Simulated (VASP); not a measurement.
# ZrTa2N4 (Pmma) in VASP: single point with PBE

Aim: the single point of ZrTa2N4 with PBE.

Program: VASP 6.6.1. These are calculated values, not measurements. Logs are shortened: lines on timing, memory, paths and dates and some standing lists are left out, and cuts for length are marked.

### Step 1. The cell of the first run

Symmetry: Pmma, No. 51, orthorhombic system. The conventional cell has a = 10.704 Å, b = 3.090 Å, c = 5.194 Å, α = 90.00°, β = 90.00°, γ = 90.00°. Zr (site symmetry 2/m) has 6 N at 2.19 to 2.25 Å within 2.9 Å. Within 2.9 Å of Ta (site symmetry mm2) lie 6 N at 2.13 to 2.17 Å and 2 Ta at 2.89 Å. Within 2.9 Å of Ta (site symmetry mm2) lie 6 N at 2.12 to 2.24 Å and 2 Ta at 2.89 Å. Within 2.8 Å of N (site symmetry m) lie 3 Ta at 2.12 to 2.13 Å and 1 Zr at 2.19 Å and 1 N at 2.51 Å. N (site symmetry m) has 3 Ta at 2.17 to 2.24 Å and 2 Zr at 2.25 Å and 10 N at 2.55 to 3.32 Å within 3.4 Å.

### Step 2. Single point, PBE

File INCAR:

```
  ALGO = Normal
  EDIFF = 1E-7
  ENCUT = 520
  GGA = PE
  ISIF = 2
  ISMEAR = 0
  LASPH = True
  LCHARG = False
  LREAL = False
  LWAVE = False
  NBANDS = 67
  NELM = 100
  PREC = Accurate
  SIGMA = 0.1
```

File KPOINTS:

```
k-points
0
Gamma
  4 10 6
```

File POSCAR:

```
ZrTa2N4
1.0
   10.7040337159      0.0000000000      0.0000000000
    0.0000000000      3.0901447088      0.0000000000
    0.0000000000      0.0000000000      5.1938847835
Zr Ta N
2 4 8
Direct
    0.5000000000      0.0000000000      0.0000000000
    0.0000000000      0.0000000000      0.0000000000
    0.7500000000      0.5000000000      0.8225890000
    0.2500000000      0.0000000000      0.6480620437
    0.2500000000      0.5000000000      0.1774110000
    0.7500000000      0.0000000000      0.3519379563
    0.6325677238      0.0000000000      0.6797158669
    0.3674322762      0.0000000000      0.3202841331
    0.3690801315      0.5000000000      0.8392806114
    0.6309198685      0.5000000000      0.1607193886
    0.8674322762      0.0000000000      0.6797158669
    0.1325677238      0.0000000000      0.3202841331
    0.8690801315      0.5000000000      0.1607193886
    0.1309198685      0.5000000000      0.8392806114
```

Potentials or basis: VASP PAW PBE potentials, release 64 (Zr_sv, Ta_pv, N).

Command:

```console
$ cat potpaw_PBE.64/Zr_sv/POTCAR potpaw_PBE.64/Ta_pv/POTCAR potpaw_PBE.64/N/POTCAR > POTCAR
$ mpirun -np 1 vasp_std > vasp.out
```

OUTCAR:

```text
EDIFF = 1E-7
   ENCUT = 520
   GGA = PE
   ISIF = 2
   ISMEAR = 0
   LASPH = True
   LREAL = False
   NELM = 100
   PREC = Accurate

 ion  position               nearest neighbor table
   1  0.500  0.000  0.000-   7 2.19   8 2.19   9 2.25  10 2.25   9 2.25  10 2.25   3 3.22   5 3.22
                             3 3.22   5 3.22   4 3.24   6 3.24
   2  0.000  0.000  0.000-  11 2.19  12 2.19  13 2.25  14 2.25  13 2.25  14 2.25   3 3.22   5 3.22
                             3 3.22   5 3.22   4 3.24   6 3.24
   3  0.750  0.500  0.823-   7 2.13  11 2.13   7 2.13  11 2.13  10 2.17  13 2.17   6 2.89   6 2.89
                             6 3.15   6 3.15   2 3.22   1 3.22   2 3.22   1 3.22
   4  0.250  0.000  0.648-   8 2.12  12 2.12   9 2.24  14 2.24   9 2.24  14 2.24   5 2.89   5 2.89
                             5 3.15   5 3.15   2 3.24   1 3.24
   5  0.250  0.500  0.177-   8 2.13  12 2.13   8 2.13  12 2.13   9 2.17  14 2.17   4 2.89   4 2.89
                             4 3.15   4 3.15   1 3.22   2 3.22   1 3.22   2 3.22
   6  0.750  0.000  0.352-   7 2.12  11 2.12  10 2.24  13 2.24  10 2.24  13 2.24   3 2.89   3 2.89
                             3 3.15   3 3.15   1 3.24   2 3.24
   7  0.633  0.000  0.680-   6 2.12   3 2.13   3 2.13   1 2.19
   8  0.367  0.000  0.320-   4 2.12   5 2.13   5 2.13   1 2.19
   9  0.369  0.500  0.839-   5 2.17   4 2.24   4 2.24   1 2.25   1 2.25
  10  0.631  0.500  0.161-   3 2.17   6 2.24   6 2.24   1 2.25   1 2.25
  11  0.867  0.000  0.680-   6 2.12   3 2.13   3 2.13   2 2.19
  12  0.133  0.000  0.320-   4 2.12   5 2.13   5 2.13   2 2.19
  13  0.869  0.500  0.161-   3 2.17   6 2.24   6 2.24   2 2.25   2 2.25
  14  0.131  0.500  0.839-   5 2.17   4 2.24   4 2.24   2 2.25   2 2.25

  LATTYP: Found a simple orthorhombic cell.
 ALAT       =     3.0901447088
 B/A-ratio  =     1.6807901483
 C/A-ratio  =     3.4639263609

  Lattice vectors:

 A1 = (   0.0000000000,   3.0901447088,   0.0000000000)
 A2 = (   0.0000000000,   0.0000000000,   5.1938847835)
 A3 = (  10.7040337159,   0.0000000000,   0.0000000000)

Analysis of symmetry for initial positions (statically):
=====================================================================
 Subroutine PRICEL returns:
 Original cell was already a primitive cell.

 Routine SETGRP: Setting up the symmetry group for a
 simple orthorhombic supercell.

 Subroutine GETGRP returns: Found  8 space group operations
 (whereof  4 operations were pure point group operations)
 out of a pool of  8 trial point group operations.

The static configuration has the point symmetry C_2h.
 The point group associated with its full space group is D_2h.

Analysis of symmetry for dynamics (positions and initial velocities):
=====================================================================
 Subroutine PRICEL returns:
 Original cell was already a primitive cell.

 Routine SETGRP: Setting up the symmetry group for a
 simple orthorhombic supercell.

 Subroutine GETGRP returns: Found  8 space group operations
 (whereof  4 operations were pure point group operations)
 out of a pool of  8 trial point group operations.

The dynamic configuration has the point symmetry C_2h.
 The point group associated with its full space group is D_2h.

 Subroutine INISYM returns: Found  8 space group operations
 (whereof  4 operations are pure point group operations),
 and found     1 'primitive' translations

----------------------------------------------------------------------------------------

                                     Primitive cell

  volume of cell :     171.7982

  direct lattice vectors                    reciprocal lattice vectors
    10.704033716  0.000000000  0.000000000     0.093422725  0.000000000  0.000000000
     0.000000000  3.090144709  0.000000000     0.000000000  0.323609440  0.000000000
     0.000000000  0.000000000  5.193884783     0.000000000  0.000000000  0.192534113

  length of vectors
    10.704033716  3.090144709  5.193884783     0.093422725  0.323609440  0.192534113

  position of ions in fractional coordinates (direct lattice)
     0.500000000  0.000000000  0.000000000
     0.000000000  0.000000000  0.000000000
     0.750000000  0.500000000  0.822589000
     0.250000000  0.000000000  0.648062044
     0.250000000  0.500000000  0.177411000
     0.750000000  0.000000000  0.351937956
     0.632567724  0.000000000  0.679715867
     0.367432276  0.000000000  0.320284133
     0.369080131  0.500000000  0.839280611
     0.630919869  0.500000000  0.160719389
     0.867432276  0.000000000  0.679715867
     0.132567724  0.000000000  0.320284133
     0.869080131  0.500000000  0.160719389
     0.130919869  0.500000000  0.839280611

  ion indices of the primitive-cell ions
   primitive index   ion index
                 1           1
                 2           2
                 3           3
                 4           4
                 5           5
                 6           6
                 7           7
                 8           8
                 9           9
                10          10
                11          11
                12          12
                13          13
                14          14

----------------------------------------------------------------------------------------

 KPOINTS: k-points

Automatic generation of k-mesh.
 Grid dimensions read from file:
 generate k-points for:    4   10    6

 Generating k-lattice:

  Cartesian coordinates                     Fractional coordinates (reciprocal lattice)
     0.023355681  0.000000000  0.000000000     0.250000000  0.000000000  0.000000000
     0.000000000  0.032360944  0.000000000     0.000000000  0.100000000  0.000000000
     0.000000000  0.000000000  0.032089019     0.000000000  0.000000000  0.166666667

  Length of vectors
     0.023355681  0.032360944  0.032089019

  Shift w.r.t. Gamma in fractional coordinates (k-lattice)
     0.000000000  0.000000000  0.000000000

 Subroutine IBZKPT returns following result:
 ===========================================

 Found     72 irreducible k-points:

 Following reciprocal coordinates:
            Coordinates               Weight
  0.000000  0.000000  0.000000      1.000000
  0.250000  0.000000  0.000000      2.000000
  0.500000  0.000000  0.000000      1.000000
  0.000000  0.100000  0.000000      2.000000
  0.250000  0.100000  0.000000      4.000000
  0.500000  0.100000  0.000000      2.000000
[... 16 lines left out ...]
  0.250000  0.100000  0.166667      8.000000
  0.500000  0.100000  0.166667      4.000000
 [... further k-points ...]
   k-points           NKPTS =     72   k-points in BZ     NKDIM =     72   number of bands    NBANDS=     67
   number of dos      NEDOS =    301   number of ions     NIONS =     14
   total plane-waves  NPLWV =  76800
   dimension x,y,z NGX =    80 NGY =   24 NGZ =   40
   dimension x,y,z NGXF=   160 NGYF=   48 NGZF=   80
   ions per type =               2   4   8
   NGX,Y,Z   is equivalent  to a cutoff of  12.42, 12.91, 12.80 a.u.
   NGXF,Y,Z  is equivalent  to a cutoff of  24.85, 25.82, 25.61 a.u.
 SYSTEM =  unknown system
   PREC   = accura    normal or accurate (medium, high low for compatibility)
   ISTART =      0    job   : 0-new  1-cont  2-samecut
   ICHARG =      2    charge: 1-file 2-atom 10-const
   ISPIN  =      1    spin polarized calculation?
   LNONCOLLINEAR =      F non collinear calculations
   LSORBIT =      F    spin-orbit coupling
   LASPH  =      T    aspherical Exc in radial PAW
   ENCUT  =  520.0 eV  38.22 Ry    6.18 a.u.  19.90  5.75  9.66*2*pi/ulx,y,z
   NELM   =    100;   NELMIN=  2; NELMDL= -5     # of ELM steps
   EDIFF  = 0.1E-06   stopping-criterion for ELM
   LREAL  =      F    real-space projection
   EDIFFG = 0.1E-05   stopping-criterion for IOM
   NSW    =      0    number of steps for IOM
   IBRION =     -1    ionic relax: 0-MD 1-quasi-New 2-CG
   NFREE  =      0    steps in history (QN), initial steepest desc. (CG)
   ISIF   =      2    stress and relaxation
   ISYM   =      2    0-nonsym 1-usesym 2-fastsym
   POTIM  = 0.5000    time-step for ionic-motion
   TEBEG  =    0.0;   TEEND  =   0.0 temperature during run
   PSTRESS=    0.0 pullay stress
   NELECT =     108.0000    total number of electrons
   NUPDOWN=      -1.0000    fix difference up-down
   EMIN   =  10.00;   EMAX   =-10.00  energy-range for DOS
   EFERMI =   0.00;   METHOD = LEGACY
   ISMEAR =     0;   SIGMA  =   0.10  broadening in eV -4-tet -1-fermi 0-gaus
   EFERMI_NEDOS =   21; number of points for ismear=-14 and -15
   IALGO  =     38    algorithm
   IMIX   =      4    mixing-type and parameters
     AMIX     =   0.40;   BMIX     =  1.00
     AMIX_MAG =   1.60;   BMIX_MAG =  1.00
  volume/ion in A,a.u.               =      12.27        82.81
  Fermi-wavevector in a.u.,A,eV,Ry     =   1.402415  2.650180 26.759501  1.966768
  Thomas-Fermi vector in A             =   2.525179
   LORBIT       =      0    0 simple, 1 ext, 2 COOP (PROOUT), +10 PAW based schemes
   GGA     = PE    functional components
   LHFCALC =     F    Hartree Fock is set to
   AEXX    =    0.0000 exact exchange contribution
   IVDW    =     0    specifies the selected vdW correction
   LEPSILON=     F    determine dielectric tensor
   LRPA    =     F    only Hartree local field effects (RPA)
 non-spin polarized calculation
 Gauss-broadening in eV      SIGMA  =   0.10
  energy-cutoff  :      520.00
  volume of cell :      171.80
 maximum number of plane-waves:      4656
 NGX is ok and might be reduce to    80
   NGX = 39   NGY = 11   NGZ = 19

 number of electron     108.0000006 magnetization

 Free energy of the ion-electron system (eV)
  ---------------------------------------------------
  ext. energy  EPLUGINS =         0.00000000
  ---------------------------------------------------
  free energy    TOTEN  =      -147.10389220 eV

  energy without entropy =     -147.07468550  energy(sigma->0) =     -147.08928885

 E-fermi :   6.4416     XC(G=0): -11.8675

 val. band max:        6.4384898224   @ k =   0.2500   0.5000   0.3333
 cond. band min:       6.4501865389   @ k =   0.2500   0.2000   0.1667
 fundamental gap:      0.0116967164
 Fermi energy:         6.4416243216

 k-point     1 :       0.0000    0.0000    0.0000
  band No.  band energies     occupation
      1     -42.3686      2.00000
      2     -42.3683      2.00000
      3     -28.7103      2.00000
      4     -28.7084      2.00000
      5     -28.3634      2.00000
      6     -28.3596      2.00000
[... 58 lines left out ...]
     65      10.5170      0.00000
     66      10.5892      0.00000

 k-point     2 :       0.2500    0.0000    0.0000
  band No.  band energies     occupation
      1     -42.3686      2.00000
      2     -42.3684      2.00000
      3     -28.7100      2.00000
      4     -28.7087      2.00000
      5     -28.3629      2.00000
      6     -28.3601      2.00000
[... 58 lines left out ...]
     65      10.2339      0.00000
     66      10.4607      0.00000

 k-point     3 :       0.5000    0.0000    0.0000
  band No.  band energies     occupation
      1     -42.3685      2.00000
      2     -42.3685      2.00000
      3     -28.7093      2.00000
      4     -28.7093      2.00000
      5     -28.3615      2.00000
      6     -28.3615      2.00000
[... 1438 lines left out ...]
     65      10.4740      0.00000
     66      10.5261      0.00000

 k-point    24 :       0.5000    0.1000    0.1667
  band No.  band energies     occupation
      1     -42.3611      2.00000
      2     -42.3611      2.00000
      3     -28.6560      2.00000
      4     -28.6560      2.00000
      5     -28.3498      2.00000
      6     -28.3498      2.00000
[... 58 lines left out ...]
     65      10.5506      0.00000
     66      10.5510      0.00000

 [... further k-points ...]

 [bands above 66 left out]

------------------------ aborting loop because EDIFF is reached ----------------------------------------

  FORCE on cell =-STRESS in cart. coord.  units (eV):
  Direction    XX          YY          ZZ          XY          YZ          ZX
  --------------------------------------------------------------------------------------
  -------------------------------------------------------------------------------------
  Total        0.5668565      0.5470073      0.4924050      0.0000000      0.0000000      0.0000000
  in kB        5.2864620      5.1013501      4.5921330      0.0000000      0.0000000      0.0000000
  external PRESSURE =       4.9933150 kB  Pullay stress =       0.0000000 kB

 VOLUME and BASIS-vectors are now :
 -----------------------------------------------------------------------------
  energy-cutoff  :      520.00
  volume of cell :      171.80
      direct lattice vectors                 reciprocal lattice vectors
    10.704033716  0.000000000  0.000000000     0.093422725  0.000000000  0.000000000
     0.000000000  3.090144709  0.000000000     0.000000000  0.323609440  0.000000000
     0.000000000  0.000000000  5.193884783     0.000000000  0.000000000  0.192534113

 POSITION                                       TOTAL-FORCE (eV/Angst)
 -----------------------------------------------------------------------------------
      5.35202      0.00000      0.00000         0.000000      0.000000      0.000000
      0.00000      0.00000      0.00000         0.000000      0.000000      0.000000
      8.02803      1.54507      4.27243        -0.000000      0.000000      0.006883
      2.67601      0.00000      3.36596         0.000000      0.000000      0.013505
      2.67601      1.54507      0.92145        -0.000000      0.000000     -0.006883
      8.02803      0.00000      1.82793         0.000000     -0.000000     -0.013505
      6.77103      0.00000      3.53037        -0.052851      0.000000     -0.012079
      3.93301      0.00000      1.66352         0.052851      0.000000      0.012079
      3.95065      1.54507      4.35913         0.029567      0.000000     -0.012454
      6.75339      1.54507      0.83476        -0.029567     -0.000000      0.012454
      9.28502      0.00000      3.53037         0.052851      0.000000     -0.012079
      1.41901      0.00000      1.66352        -0.052851      0.000000      0.012079
      9.30266      1.54507      0.83476         0.029567      0.000000      0.012454
      1.40137      1.54507      4.35913        -0.029567      0.000000     -0.012454
 -----------------------------------------------------------------------------------
    total drift:                               -0.000000      0.000000      0.000000

  FREE ENERGIE OF THE ION-ELECTRON SYSTEM (eV)
  ---------------------------------------------------
  free  energy   TOTEN  =      -147.1038922038 eV

  energy  without entropy=     -147.0746854951  energy(sigma->0) =     -147.08928885
```

It took 27 min on 1 thread of Intel Xeon 8259CL, shared host; peak memory 0.7 GiB.

What came out:

```
Free energy            : -147.1039 eV
Pressure               : 0.5 GPa
Largest force          : 0.054 eV/Å
Band gap on the k mesh : zero (bands 54 and 55 overlap by 0.35 eV)
```

Forces in eV/Å, atoms in the order of the input:
```
Zr   0.000  0.000  0.000
Zr   0.000  0.000  0.000
Ta   0.000  0.000  0.007
Ta   0.000  0.000  0.014
Ta   0.000  0.000 -0.007
Ta   0.000  0.000 -0.014
N   -0.053  0.000 -0.012
N    0.053  0.000  0.012
N    0.030  0.000 -0.012
N   -0.030  0.000  0.012
N    0.053  0.000 -0.012
N   -0.053  0.000  0.012
N    0.030  0.000  0.012
N   -0.030  0.000 -0.012
```

Levels at points of the mesh, in eV from the Fermi level:
```csv
k point,band 50,band 51,band 52,band 53,band 54,band 55,band 56,band 57,band 58,band 59
"(0.00, 0.00, 0.00)",-1.66,-1.26,-1.12,-0.27,0.25,1.19,1.24,2.14,2.36,2.49
"(0.50, 0.00, 0.00)",-1.95,-1.12,-1.12,-0.50,-0.50,1.80,1.80,2.22,2.22,2.69
"(0.00, 0.50, 0.00)",-2.26,-1.27,-1.12,-0.60,-0.37,0.54,0.72,2.83,2.94,3.18
"(0.50, 0.50, 0.00)",-2.11,-1.75,-1.75,-0.40,-0.40,0.65,0.65,3.00,3.00,3.03
"(0.00, 0.00, 0.50)",-1.57,-1.29,-1.06,-0.84,0.08,0.68,0.72,1.34,1.43,2.27
"(0.50, 0.00, 0.50)",-2.46,-1.20,-1.20,-0.52,-0.52,0.73,0.73,1.71,1.71,2.73
"(0.00, 0.50, 0.50)",-1.55,-1.27,-1.04,-1.03,-0.73,0.25,0.44,1.97,2.55,3.62
"(0.50, 0.50, 0.50)",-1.81,-1.55,-1.55,-0.21,-0.21,-0.03,-0.03,2.63,2.63,3.12
```

Caveat: spin-orbit coupling is left out, which moves the levels of the heavy elements.
